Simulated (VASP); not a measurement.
# Hf7SiO15 (a cell with a defect) in VASP: settings compared, part 2 of 2

VASP 6.6.1. Earlier steps stand in the parts before.

## (3) Single point, PBE

File INCAR:

```
PREC = Accurate
ENCUT = 520
EDIFF = 1E-6
ISMEAR = -1
SIGMA = 0.01
LREAL = False
LASPH = True
NELM = 120
ALGO = Normal
ISIF = 2
LWAVE = False
LCHARG = True
GGA = PE
LELF = True
LVHAR = True
NBANDS = 99
NELECT = 162.0
GGA_COMPAT = False
```

File KPOINTS:

```
Automatic mesh
0
Gamma
  1 1 1
  0.25 0.25 0.25
```

File POSCAR:

```
Hf7SiO15
1.0
   -0.8929106200      5.2124939800      5.2775973300
    4.2687115500      0.0000000000      5.2725637200
    5.1616221700      5.2124939800     -0.0050336100
Hf Si O
7 1 15
Direct
    0.4529118776      0.2740912670     -0.0074740717
    0.9494335703      0.7799177008      0.5107484491
   -0.0025818765      0.7832943566      0.9580698702
    0.5159377731      0.2675287808      0.4512095564
    0.0911009788      0.2078564296      0.4820419410
    0.5530303926      0.7457556379      0.9765315729
    0.9919301379      0.2236137943      0.0501233156
    0.4139652428      0.7087330133      0.5601312799
    0.1440382298      0.8220673803      0.6088247612
    0.6052621382      0.3617138651      0.1209700420
    0.1311642644      0.4201234715      0.1339923967
    0.6445619867      0.9243388066      0.6427742883
    0.3951349282      0.6823690311      0.8251005193
    0.8833727941      0.1656481897      0.3832597408
    0.4021010983      0.0187381919      0.4266753329
    0.8913014392      0.5783599822      0.8748440758
    0.3017599211      0.0451057514      0.0247509892
    0.0061820528      0.1354424221      0.8021908086
    0.5250173874      0.6346608145      0.3322283780
    0.1824640223      0.4532285131      0.4760210084
    0.6898116150      0.9629125174      0.9763977959
    0.4622728021      0.3983661785      0.6834721140
    0.9557864904      0.8737797399      0.2050146819
```

Potentials or basis: VASP PAW PBE potentials, release 64 (Hf_pv, Si, O).

The run is started by

```
> cat potpaw_PBE.64/Hf_pv/POTCAR potpaw_PBE.64/Si/POTCAR potpaw_PBE.64/O/POTCAR > POTCAR
> mpirun -np 1 vasp_std > vasp.out
```

OUTCAR:

```text
PREC = Accurate
   ENCUT = 520
   EDIFF = 1E-6
   ISMEAR = -1
   LREAL = False
   LASPH = True
   NELM = 120
   ISIF = 2
   GGA = PE
   NELECT = 162.0

 ion  position               nearest neighbor table
   1  0.453  0.274  0.993-  22 2.02  21 2.03  11 2.11  10 2.13  17 2.21  13 2.38  15 2.84   8 3.24
                             6 3.34   7 3.46   5 3.49   3 3.52   6 3.56   4 3.56   4 3.82   3 3.84
   2  0.949  0.780  0.511-  12 2.00  23 2.03   9 2.04  20 2.12  14 2.23  16 2.36   4 3.37   7 3.41
                             8 3.42   5 3.43   3 3.46   6 3.48   5 3.59
   3  0.997  0.783  0.958-  21 2.01  23 2.02  11 2.16  18 2.17  16 2.26   9 2.28  13 2.56   8 3.29
[... 439 lines left out ...]
  in kB     -147.6632215   -146.3637649   -131.9128415     -7.1242819     36.8548222     -1.5054742
  external PRESSURE =    -141.9799426 kB  Pullay stress =       0.0000000 kB

 VOLUME and BASIS-vectors are now :
 -----------------------------------------------------------------------------
  energy-cutoff  :      520.00
  volume of cell :      283.94
      direct lattice vectors                 reciprocal lattice vectors
    -0.892910620  5.212493980  5.277597330    -0.096792351  0.095923372  0.078363895
     4.268711550  0.000000000  5.272563720     0.096977163 -0.095923372  0.111147536
     5.161622170  5.212493980 -0.005033610     0.096792351  0.095923372 -0.078363895

 POSITION                                       TOTAL-FORCE (eV/Angst)
 -----------------------------------------------------------------------------------
      5.88865      7.53434      3.83045        -0.004818     -0.100001      0.098394
      5.11777      7.61119      9.12032        -0.003384      0.003147      0.180127
      7.39825     10.19297      9.38912         0.091258      0.036013      0.134380
      3.01029      5.04125      4.13120         0.081876      0.025738      0.201781
      3.29405      2.98750      1.57430        -0.033383      0.166210     -0.008827
      7.73010      7.97283      6.84580         0.037751      0.073950      0.078379
[... 15 lines left out ...]
      4.81557      5.97219      4.53666        -0.123366      0.106795     -0.194449
      3.93469      6.05067      9.65028         0.004529      0.054194     -0.018551
 -----------------------------------------------------------------------------------
    total drift:                                0.000427     -0.000571      0.000197

  FREE ENERGIE OF THE ION-ELECTRON SYSTEM (eV)
  ---------------------------------------------------
  free  energy   TOTEN  =      -235.3340563330 eV

  energy  without entropy=     -235.3340563330  energy(sigma->0) =     -235.33405633
```

OSZICAR:

```text
N       E                     dE             d eps       ncg     rms          rms(c)
DAV:   1     0.111212413072E+04    0.11121E+04   -0.90454E+04   396   0.161E+03
DAV:   2    -0.189895182709E+03   -0.13020E+04   -0.12630E+04   498   0.419E+02
DAV:   3    -0.272920176217E+03   -0.83025E+02   -0.82550E+02   448   0.980E+01
DAV:   4    -0.274484014717E+03   -0.15638E+01   -0.15585E+01   480   0.142E+01
DAV:   5    -0.274517943522E+03   -0.33929E-01   -0.33885E-01   456   0.196E+00    0.130E+02
DAV:   6    -0.235995189879E+03    0.38523E+02   -0.20580E+02   440   0.427E+01    0.108E+02
DAV:   7    -0.235432491583E+03    0.56270E+00   -0.12130E+01   472   0.127E+01    0.637E+01
DAV:   8    -0.235414648468E+03    0.17843E-01   -0.14274E+00   488   0.464E+00    0.128E+01
DAV:   9    -0.235330327014E+03    0.84321E-01   -0.36287E-01   456   0.268E+00    0.495E+00
DAV:  10    -0.235334191663E+03   -0.38646E-02   -0.67025E-02   488   0.881E-01    0.671E-01
DAV:  11    -0.235332665509E+03    0.15262E-02   -0.12718E-02   464   0.504E-01    0.823E-01
DAV:  12    -0.235333780363E+03   -0.11149E-02   -0.41233E-03   440   0.223E-01    0.159E-01
DAV:  13    -0.235333930218E+03   -0.14986E-03   -0.81578E-04   448   0.940E-02    0.125E-01
DAV:  14    -0.235334031750E+03   -0.10153E-03   -0.11351E-04   440   0.354E-02    0.381E-02
DAV:  15    -0.235334051756E+03   -0.20006E-04   -0.31758E-05   496   0.201E-02    0.435E-02
DAV:  16    -0.235334055365E+03   -0.36082E-05   -0.79783E-06   408   0.912E-03    0.117E-02
DAV:  17    -0.235334056333E+03   -0.96845E-06   -0.13820E-06   328   0.446E-03
   1 F= -.23533406E+03 E0= -.23533406E+03  d E =-.949147E-12
```

It took 1.9 min on 1 thread of Intel Xeon (Emerald Rapids), shared host; peak memory 0.41 GiB.

What came out:

- Free energy: -235.3341 eV
- Largest force: 0.254 eV/Å

Forces on the atoms (eV/Å):
```
Hf  -0.005 -0.100  0.098
Hf  -0.003  0.003  0.180
Hf   0.091  0.036  0.134
Hf   0.082  0.026  0.202
Hf  -0.033  0.166 -0.009
Hf   0.038  0.074  0.078
Hf  -0.067 -0.068 -0.115
Si  -0.010  0.018  0.027
O    0.157 -0.160 -0.112
O    0.036 -0.011 -0.178
O   -0.024  0.020 -0.031
O   -0.060  0.020  0.007
O    0.030  0.076  0.015
O   -0.033  0.025  0.024
O    0.146 -0.110  0.063
O    0.051  0.000  0.084
O    0.018  0.024  0.073
O   -0.119  0.027 -0.011
O   -0.031 -0.127 -0.060
O   -0.064 -0.044 -0.162
O   -0.081 -0.057 -0.094
O   -0.123  0.107 -0.194
O    0.005  0.054 -0.019
```

Caveat: the k points lie up to 0.55 Å⁻¹ apart; the cell carries a net charge on a neutralising background, which shifts energy and pressure; the cell is charged against a uniform background, so pressure and absolute levels hang on convention; spin-orbit coupling is left out, which moves the levels of the heavy elements.

## (4) Single point, PBE

File INCAR:

```
ALGO = Normal
EDIFF = 1E-6
ENCUT = 520
GGA = PE
GGA_COMPAT = False
ISIF = 2
ISMEAR = -1
LASPH = True
LCHARG = False
LREAL = False
LWAVE = False
NBANDS = 99
NELM = 120
PREC = Accurate
SIGMA = 0.01
```

KPOINTS is that of step 3.

File POSCAR:

```
Hf7SiO15
1.0
   -0.8929106200      5.2124939800      5.2775973300
    4.2687115500      0.0000000000      5.2725637200
    5.1616221700      5.2124939800     -0.0050336100
Hf Si O
7 1 15
Direct
    0.4475904438      0.2617206190      0.0118744514
    0.9425847837      0.7776957124      0.5167536882
    0.0113594797      0.7732317885      0.9592787636
    0.5032113129      0.3143402052      0.4210583396
    0.0903447626      0.2052582668      0.4840599295
    0.5542938588      0.7392058937      0.9647083752
    0.9896043909      0.2246265145      0.0514744134
    0.4602919510      0.6929387983      0.5504081132
    0.1743139318      0.8289886630      0.5926740044
    0.6603385310      0.3384151171      0.0937968244
    0.0972065050      0.4069219380      0.1511118633
    0.6477609434      0.7665429874      0.6226485814
    0.3432978321      0.6499933333      0.9239868929
    0.8674375831      0.1506596732      0.4074609636
    0.4023861595      0.1149940361      0.3453791166
    0.9103642863      0.5859137204      0.8621152667
    0.3055207262      0.0383506978      0.0238131794
    0.0228813641      0.1292343529      0.8014102354
    0.5278092780      0.6421915336      0.3118273752
    0.1721906358      0.4595679751      0.4907555495
    0.6979171106      0.9690961168      0.9564717545
    0.4838326683      0.4022211497      0.6803545755
    0.9544550877      0.8698471310      0.2082098522
```

The run is started by

```
> cat potpaw_PBE.64/Hf_pv/POTCAR potpaw_PBE.64/Si/POTCAR potpaw_PBE.64/O/POTCAR > POTCAR
> mpirun -np 1 vasp_std > vasp.out
```

Run time: 2 min. Hardware: 1 thread of Intel Xeon (Emerald Rapids), shared host; peak memory 0.42 GiB.

The run converged. Its results:

```yaml
Free_energy: -222.1626 eV
Pressure: -3.7 GPa
Largest_force: 0.418 eV/Å
Band_gap_on_the_k_mesh: 0.57 eV
```

Forces in eV/Å, atoms in the order of the input:
```
Hf  -0.040 -0.048  0.065
Hf  -0.378  0.059  0.026
Hf   0.074  0.019  0.038
Hf  -0.021 -0.217  0.204
Hf  -0.048  0.034  0.029
Hf  -0.038  0.203 -0.039
Hf   0.031 -0.034 -0.145
Si  -0.142  0.050  0.030
O    0.199 -0.096  0.094
O    0.059 -0.015 -0.021
O   -0.090 -0.038  0.081
O    0.332  0.183  0.175
O    0.060  0.040 -0.029
O    0.011 -0.050 -0.146
O    0.174 -0.015 -0.049
O    0.047 -0.002  0.026
O   -0.009  0.026  0.151
O   -0.080  0.085 -0.020
O   -0.113 -0.162 -0.267
O    0.082 -0.008  0.059
O    0.011 -0.122 -0.066
O   -0.100  0.035 -0.247
O   -0.021  0.073  0.051
```

Stress tensor (GPa, compression positive):
```
-2.81 -1.79 -0.14
-1.79 -4.14 -0.80
-0.14 -0.80 -4.17
```

Levels at points of the mesh, in eV from the valence-band top:
| k point | band 79 | band 80 | band 81 | band 82 | band 83 | band 84 | band 85 | band 86 |
| --- | --- | --- | --- | --- | --- | --- | --- | --- |
| (0.25, 0.25, 0.25) | -3.88 | -3.77 | -3.57 | 0.00 | 0.57 | 0.89 | 1.16 | 1.33 |

Caveat: the k points lie up to 0.55 Å⁻¹ apart; spin-orbit coupling is left out, which moves the levels of the heavy elements.
